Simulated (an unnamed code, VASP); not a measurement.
**Nb2W in VASP and in the unnamed code**

```
Nb W
1.0
     6.66487    0.00000    0.00000
     0.00000    6.66487    0.00000
     0.00000    0.00000    2.95875
Nb W
4 2
Direct
  0.23086 0.23086 0.00000
  0.76914 0.76914 0.00000
  0.73086 0.26914 0.50000
  0.26914 0.73086 0.50000
  0.50000 0.50000 0.00000
  0.00000 0.00000 0.50000
```

Alike in both runs: task relaxation of cell and atoms; functional PBE; k mesh 6 × 6 × 12; occupations gaussian, width 0.1 eV; no spin polarisation.

|  | VASP | unnamed code |
| --- | --- | --- |
| version | VASP 6.6.1 | unnamed code |
| potentials or method | VASP PAW PBE potentials, release 64 (Nb_sv, W_sv) | scalar-relativistic, plane waves, PAW |
| plane-wave cutoff (eV) | 600 | 420 |
| valence electrons in the cell | 80 | 80 |

|  | VASP | unnamed code | unnamed code less VASP |
| --- | --- | --- | --- |
| gap on the k mesh at the Fermi level, each at its own relaxed structure (eV) | none | none | - |
| relaxed volume (Å³/atom) | 21.98 | 21.97 | -0.008 |
| relaxed length of the cell vector where the two differ most in proportion (Å) | 6.660 | 6.659 | -0.0017 |

A gap of «none» marks a metal or a gap that the smearing closes.

Spin-orbit coupling is off throughout.

Cost of the runs:

- unnamed code: 56 s of wall time on 1 thread of an Intel Xeon 6975P-C (Granite Rapids), started by `dft run input.yaml --threads 1 --pin off --max-ram 2560MiB --backend cpu --events-out ev --progress --plain --runs-dir out`.

Each time is that of a single run on a host shared with other jobs, which can slow it. The unnamed code's time covers its whole relaxation, of 4 steps. The unnamed code was a development build. These times show the scale of the cost.
